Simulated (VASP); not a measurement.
# Si3Ge (R3m) in VASP: further runs

Si3Ge is run at these levels: LDA, PBE; tasks: single point.

Program: VASP 6.6.1. These are calculated values, not measurements. Logs are shortened: lines on timing, memory, paths and dates and some standing lists are left out, and cuts for length are marked.

## 1. The cell of the first run

The structure is trigonal, space group R3m (No. 160). The conventional cell has a = 3.885 Å, b = 3.885 Å, c = 19.023 Å, α = 90.00°, β = 90.00°, γ = 120.00°. Within 3.1 Å of Si (site symmetry 3m) lie 3 Si at 2.37 Å and 1 Ge at 2.40 Å. Within 3.1 Å of Si (site symmetry 3m) lie 1 Si at 2.35 Å and 3 Ge at 2.39 Å. Si (site symmetry 3m) has 4 Si at 2.35 to 2.37 Å within 3.1 Å. Within 3.2 Å of Ge (site symmetry 3m) lie 4 Si at 2.39 to 2.40 Å.

## 2. Single point, LDA

Input file INCAR:

```
PREC = Accurate
ENCUT = 500
EDIFF = 1E-6
ISMEAR = 0
SIGMA = 0.01
LREAL = False
LASPH = True
NELM = 120
ALGO = Normal
ISIF = 2
LWAVE = False
LCHARG = False
GGA = CA
NBANDS = 21
GGA_COMPAT = False
```

Input file KPOINTS:

```
Automatic mesh
0
Gamma
  4 4 4
```

Input file POSCAR:

```
Si3Ge
1.0
    1.9426527489      1.1215910875      6.3409676215
   -1.9426527489      1.1215910875      6.3409676215
    0.0000000000     -2.2431821750      6.3409676214
Si Ge
3 1
Direct
    1.0013363433      0.0013363433      0.0013363433
    0.4987055952      0.4987055952      0.4987055952
    0.3750071689      0.3750071689      0.3750071689
    0.8749508926      0.8749508926      0.8749508926
```

Potentials or basis: VASP PAW LDA potentials, release 64 (Si, Ge_d).

On the command line:

```
cat potpaw_LDA.64/Si/POTCAR potpaw_LDA.64/Ge_d/POTCAR > POTCAR
mpirun -np 1 vasp_std > vasp.out
```

OUTCAR:

```text
PREC = Accurate
   ENCUT = 500
   EDIFF = 1E-6
   ISMEAR = 0
   LREAL = False
   LASPH = True
   NELM = 120
   ISIF = 2
   GGA = CA

 ion  position               nearest neighbor table
   1  0.001  0.001  0.001-   3 2.37   3 2.37   3 2.37   4 2.40
   2  0.499  0.499  0.499-   3 2.35   4 2.39   4 2.39   4 2.39
   3  0.375  0.375  0.375-   2 2.35   1 2.37   1 2.37   1 2.37
   4  0.875  0.875  0.875-   2 2.39   2 2.39   2 2.39   1 2.40

  LATTYP: Found a trigonal (rhomboedric) cell.
 ALAT       =     6.7260491113
 COS(alpha) =     0.8331599615

  Lattice vectors:

 A1 = (   1.9426527489,   1.1215910875,   6.3409676215)
 A2 = (  -1.9426527489,   1.1215910875,   6.3409676215)
 A3 = (   0.0000000000,  -2.2431821750,   6.3409676214)

Analysis of symmetry for initial positions (statically):
=====================================================================
 Subroutine PRICEL returns:
 Original cell was already a primitive cell.

 Routine SETGRP: Setting up the symmetry group for a
 trigonal (rhombohedral) supercell.

 Subroutine GETGRP returns: Found  6 space group operations
 (whereof  6 operations were pure point group operations)
 out of a pool of 12 trial point group operations.

The static configuration has the point symmetry C_3v.

Analysis of symmetry for dynamics (positions and initial velocities):
=====================================================================
 Subroutine PRICEL returns:
 Original cell was already a primitive cell.

 Routine SETGRP: Setting up the symmetry group for a
 trigonal (rhombohedral) supercell.

 Subroutine GETGRP returns: Found  6 space group operations
 (whereof  6 operations were pure point group operations)
 out of a pool of 12 trial point group operations.

The dynamic configuration has the point symmetry C_3v.

 Subroutine INISYM returns: Found  6 space group operations
 (whereof  6 operations are pure point group operations),
 and found     1 'primitive' translations

----------------------------------------------------------------------------------------

                                     Primitive cell

  volume of cell :      82.8966

  direct lattice vectors                    reciprocal lattice vectors
[... 74 lines left out ...]
   LNONCOLLINEAR =      F non collinear calculations
   LSORBIT =      F    spin-orbit coupling
   LASPH  =      T    aspherical Exc in radial PAW
   ENCUT  =  500.0 eV  36.75 Ry    6.06 a.u.  12.26 12.26 12.26*2*pi/ulx,y,z
   NELM   =    120;   NELMIN=  2; NELMDL= -5     # of ELM steps
   EDIFF  = 0.1E-05   stopping-criterion for ELM
   LREAL  =      F    real-space projection
   EDIFFG = 0.1E-04   stopping-criterion for IOM
   NSW    =      0    number of steps for IOM
   IBRION =     -1    ionic relax: 0-MD 1-quasi-New 2-CG
   NFREE  =      0    steps in history (QN), initial steepest desc. (CG)
   ISIF   =      2    stress and relaxation
   ISYM   =      2    0-nonsym 1-usesym 2-fastsym
   POTIM  = 0.5000    time-step for ionic-motion
   TEBEG  =    0.0;   TEEND  =   0.0 temperature during run
   PSTRESS=    0.0 pullay stress
   NELECT =      26.0000    total number of electrons
   NUPDOWN=      -1.0000    fix difference up-down
   EMIN   =  10.00;   EMAX   =-10.00  energy-range for DOS
   EFERMI =   0.00;   METHOD = LEGACY
   ISMEAR =     0;   SIGMA  =   0.01  broadening in eV -4-tet -1-fermi 0-gaus
   EFERMI_NEDOS =   21; number of points for ismear=-14 and -15
   IALGO  =     38    algorithm
   IMIX   =      4    mixing-type and parameters
     AMIX     =   0.40;   BMIX     =  1.00
     AMIX_MAG =   1.60;   BMIX_MAG =  1.00
  volume/ion in A,a.u.               =      20.72       139.85
  Fermi-wavevector in a.u.,A,eV,Ry     =   1.112296  2.101935 16.833166  1.237203
  Thomas-Fermi vector in A             =   2.248869
   LORBIT       =      0    0 simple, 1 ext, 2 COOP (PROOUT), +10 PAW based schemes
   GGA     = CA    functional components
   LHFCALC =     F    Hartree Fock is set to
   AEXX    =    0.0000 exact exchange contribution
   IVDW    =     0    specifies the selected vdW correction
   LEPSILON=     F    determine dielectric tensor
   LRPA    =     F    only Hartree local field effects (RPA)
 non-spin polarized calculation
 Gauss-broadening in eV      SIGMA  =   0.01
  energy-cutoff  :      500.00
  volume of cell :       82.90
 maximum number of plane-waves:      2123
 NGX is ok and might be reduce to    50
   NGX = 25   NGY = 25   NGZ = 25

 number of electron      26.0000006 magnetization

 Free energy of the ion-electron system (eV)
  ---------------------------------------------------
  ext. energy  EPLUGINS =         0.00000000
  ---------------------------------------------------
  free energy    TOTEN  =       -22.82259228 eV

  energy without entropy =      -22.82259228  energy(sigma->0) =      -22.82259228

 E-fermi :   5.5681     XC(G=0):  -9.7779

 val. band max:        5.5017652107   @ k =   0.0000   0.0000   0.0000
 cond. band min:       5.9762824709   @ k =   0.5000   0.5000  -0.0000
 fundamental gap:      0.4745172602
 Fermi energy:         5.5681423610

 k-point     1 :       0.0000    0.0000    0.0000
  band No.  band energies     occupation
      1     -18.8610      2.00000
      2     -18.8496      2.00000
      3     -18.8496      2.00000
      4     -18.8253      2.00000
      5     -18.8253      2.00000
      6      -6.7145      2.00000
[... 301 lines left out ...]
     20      11.5706      0.00000
     21      12.1081      0.00000

------------------------ aborting loop because EDIFF is reached ----------------------------------------

  FORCE on cell =-STRESS in cart. coord.  units (eV):
  Direction    XX          YY          ZZ          XY          YZ          ZX
  --------------------------------------------------------------------------------------
  -------------------------------------------------------------------------------------
  Total       -0.7008151     -0.7008151     -1.5000776      0.0000000     -0.0000000      0.0000000
  in kB      -13.5449528    -13.5449528    -28.9926414      0.0000000     -0.0000000      0.0000000
  external PRESSURE =     -18.6941823 kB  Pullay stress =       0.0000000 kB

 VOLUME and BASIS-vectors are now :
 -----------------------------------------------------------------------------
  energy-cutoff  :      500.00
  volume of cell :       82.90
      direct lattice vectors                 reciprocal lattice vectors
     1.942652749  1.121591087  6.340967621     0.257380018  0.148598423  0.052568212
    -1.942652749  1.121591087  6.340967621    -0.257380018  0.148598423  0.052568212
     0.000000000 -2.243182175  6.340967621     0.000000000 -0.297196846  0.052568212

 POSITION                                       TOTAL-FORCE (eV/Angst)
 -----------------------------------------------------------------------------------
      0.00000      0.00000      0.02542         0.000000     -0.000000      0.022473
      0.00000      0.00000      9.48683         0.000000     -0.000000      0.005386
      0.00000      0.00000      7.13372         0.000000      0.000000     -0.009330
      0.00000      0.00000     16.64411         0.000000      0.000000     -0.018530
 -----------------------------------------------------------------------------------
    total drift:                               -0.000000      0.000000      0.000149

  FREE ENERGIE OF THE ION-ELECTRON SYSTEM (eV)
  ---------------------------------------------------
  free  energy   TOTEN  =       -22.8225922844 eV

  energy  without entropy=      -22.8225922844  energy(sigma->0) =      -22.82259228
```

OSZICAR:

```text
N       E                     dE             d eps       ncg     rms          rms(c)
DAV:   1     0.146227325194E+03    0.14623E+03   -0.12016E+04   692   0.196E+03
DAV:   2    -0.184971071712E+01   -0.14808E+03   -0.14141E+03   605   0.511E+02
DAV:   3    -0.225430770737E+02   -0.20693E+02   -0.20217E+02   654   0.103E+02
DAV:   4    -0.233035186685E+02   -0.76044E+00   -0.75972E+00   662   0.213E+01
DAV:   5    -0.233221949000E+02   -0.18676E-01   -0.18675E-01   714   0.366E+00    0.651E+00
DAV:   6    -0.229821276045E+02    0.34007E+00   -0.15892E-01   636   0.197E+00    0.386E+00
DAV:   7    -0.228213797746E+02    0.16075E+00   -0.30283E-01   604   0.259E+00    0.271E-01
DAV:   8    -0.228224136970E+02   -0.10339E-02   -0.19442E-02   654   0.959E-01    0.178E-01
DAV:   9    -0.228225719341E+02   -0.15824E-03   -0.10788E-03   640   0.162E-01    0.710E-02
DAV:  10    -0.228225826864E+02   -0.10752E-04   -0.53706E-05   677   0.439E-02    0.390E-02
DAV:  11    -0.228225927801E+02   -0.10094E-04   -0.14368E-05   724   0.294E-02    0.564E-03
DAV:  12    -0.228225922844E+02    0.49573E-06   -0.34214E-06   661   0.171E-02
   1 F= -.22822592E+02 E0= -.22822592E+02  d E =-.129295E-22
```

Wall time 44 s (1 thread of Intel Xeon 8481C, shared host); peak memory 0.25 GiB.

Results:

| Property | Result |
| --- | --- |
| Free energy | -22.8226 eV |
| Pressure | -1.9 GPa |
| Largest force | 0.022 eV/Å |
| Band gap on the k mesh | 0.47 eV (least direct gap 1.01 eV) |

Forces on the atoms (eV/Å):
```
Si   0.000  0.000  0.022
Si   0.000  0.000  0.005
Si   0.000  0.000 -0.009
Ge   0.000  0.000 -0.019
```

Caveat: the k points lie up to 0.47 Å⁻¹ apart.

## 3. Single point, PBE

Input file INCAR:

```
  PREC = Accurate
  ENCUT = 500
  EDIFF = 1E-6
  ISMEAR = 0
  SIGMA = 0.01
  LREAL = F
  LASPH = T
  NELM = 120
  ALGO = Normal
  ISIF = 2
  LWAVE = F
  LCHARG = F
  GGA = PE
  NBANDS = 21
  GGA_COMPAT = F
```

Input file KPOINTS:

```
regular mesh
0
Gamma
  4 4 4
```

POSCAR is that of step 2.

Potentials or basis: VASP PAW PBE potentials, release 64 (Si, Ge_d).

On the command line:

```
cat potpaw_PBE.64/Si/POTCAR potpaw_PBE.64/Ge_d/POTCAR > POTCAR
mpirun -np 1 vasp_std > vasp.out
```

Wall time 92 s (1 thread of Intel Xeon (Emerald Rapids), shared host); peak memory 0.34 GiB.

Results (log left out):

```
Free energy            : -20.5210 eV
Pressure               : 1.9 GPa
Largest force          : 0.091 eV/Å
Band gap on the k mesh : 0.58 eV (least direct gap 1.12 eV)
```

Forces in eV/Å, atoms in the order of the input:
```
Si   0.000  0.000  0.091
Si   0.000  0.000 -0.072
Si   0.000  0.000 -0.009
Ge   0.000  0.000 -0.010
```

Stress tensor (GPa, compression positive):
```
2.41 0.00 0.00
0.00 2.41 0.00
0.00 0.00 0.93
```

Levels at points of the mesh, in eV from the valence-band top:
```
           k point  band 10  band 11  band 12  band 13  band 14  band 15  band 16  band 17
(0.00, 0.00, 0.00)    -1.30    -0.03     0.00     0.00     1.12     2.46     2.48     2.48
(0.50, 0.00, 0.00)    -3.64    -3.57    -2.37    -2.19     1.29     1.69     4.32     4.59
(0.50, 0.50, 0.00)    -2.94    -2.93    -1.27    -1.27     0.58     0.75     1.26     3.40
(0.50, 0.50, 0.50)    -0.98    -0.98    -0.66    -0.66     1.64     1.70     3.28     3.28
```

Caveat: the k points lie up to 0.47 Å⁻¹ apart.

## 4. Single point, PBE

Input file INCAR:

```
SYSTEM = Si3Ge
PREC     = Accurate       ! precision mode
ENCUT    = 500            ! plane-wave cutoff, eV
EDIFF    = 1E-6           ! SCF threshold, eV
ISMEAR   = 0              ! smearing method
SIGMA    = 0.01           ! smearing width, eV
LREAL    = .FALSE.        ! projectors in reciprocal space
LASPH    = .TRUE.         ! aspherical terms in the spheres
NELM     = 120            ! most SCF steps
ALGO     = Normal         ! electronic algorithm
ISIF     = 2              ! what is computed and relaxed
LWAVE    = .FALSE.        ! write WAVECAR
LCHARG   = .FALSE.        ! write CHGCAR
GGA      = PE             ! functional
NBANDS   = 21             ! bands
GGA_COMPAT= .FALSE.
```

Input file KPOINTS:

```
Automatic mesh
0
G
  4 4 4
  0 0 0
```

POSCAR is that of step 3.

Potentials or basis: VASP PAW PBE potentials, release 64 (Si, Ge_d).

On the command line:

```
cat potpaw_PBE.64/Si/POTCAR potpaw_PBE.64/Ge_d/POTCAR > POTCAR
mpirun -np 1 vasp_std > vasp.out
```

OUTCAR:

```text
SYSTEM = Si3Ge
   PREC = Accurate
   ENCUT = 500
   EDIFF = 1E-6
   ISMEAR = 0
   LREAL = .FALSE.
   LASPH = .TRUE.
   NELM = 120
   ISIF = 2
   GGA = PE

 ion  position               nearest neighbor table
   1  0.001  0.001  0.001-   3 2.37   3 2.37   3 2.37   4 2.40
   2  0.499  0.499  0.499-   3 2.35   4 2.39   4 2.39   4 2.39
   3  0.375  0.375  0.375-   2 2.35   1 2.37   1 2.37   1 2.37
   4  0.875  0.875  0.875-   2 2.39   2 2.39   2 2.39   1 2.40

  LATTYP: Found a trigonal (rhomboedric) cell.
 ALAT       =     6.7260491113
 COS(alpha) =     0.8331599615
[... 497 lines left out ...]
  --------------------------------------------------------------------------------------
  -------------------------------------------------------------------------------------
  Total        1.2489874      1.2489874      0.4828763     -0.0000000      0.0000000      0.0000000
  in kB       24.1397142     24.1397142      9.3327572     -0.0000000      0.0000000      0.0000000
  external PRESSURE =      19.2040619 kB  Pullay stress =       0.0000000 kB

 VOLUME and BASIS-vectors are now :
 -----------------------------------------------------------------------------
  energy-cutoff  :      500.00
  volume of cell :       82.90
      direct lattice vectors                 reciprocal lattice vectors
     1.942652749  1.121591087  6.340967621     0.257380018  0.148598423  0.052568212
    -1.942652749  1.121591087  6.340967621    -0.257380018  0.148598423  0.052568212
     0.000000000 -2.243182175  6.340967621     0.000000000 -0.297196846  0.052568212

 POSITION                                       TOTAL-FORCE (eV/Angst)
 -----------------------------------------------------------------------------------
      0.00000      0.00000      0.02542         0.000000     -0.000000      0.090562
      0.00000      0.00000      9.48683         0.000000      0.000000     -0.071549
      0.00000      0.00000      7.13372         0.000000      0.000000     -0.009142
      0.00000      0.00000     16.64411         0.000000      0.000000     -0.009871
 -----------------------------------------------------------------------------------
    total drift:                               -0.000000      0.000000      0.000146

  FREE ENERGIE OF THE ION-ELECTRON SYSTEM (eV)
  ---------------------------------------------------
  free  energy   TOTEN  =       -20.5209767613 eV

  energy  without entropy=      -20.5209767613  energy(sigma->0) =      -20.52097676
```

stdout:

```text
POSCAR found type information on POSCAR SiGe
 POSCAR found :  2 types and       4 ions
 scaLAPACK will be used
 LDA part: xc-table for (Slater+PW92), standard interpolation
 POSCAR, INCAR and KPOINTS ok, starting setup
 FFT: planning ... GRIDC
 FFT: planning ... GRID_SOFT
 FFT: planning ... GRID
 WAVECAR not read
 entering main loop
```

Wall time 50 s (1 thread of Intel Xeon 8481C, shared host); peak memory 0.34 GiB.

What came out:

```yaml
Free_energy: -20.5210 eV
Pressure: 1.9 GPa
Largest_force: 0.091 eV/Å
Band_gap_on_the_k_mesh: 0.58 eV (least direct gap 1.12 eV)
```

Forces on the atoms (eV/Å):
```
Si   0.000  0.000  0.091
Si   0.000  0.000 -0.072
Si   0.000  0.000 -0.009
Ge   0.000  0.000 -0.010
```

Caveat: the k points lie up to 0.47 Å⁻¹ apart.
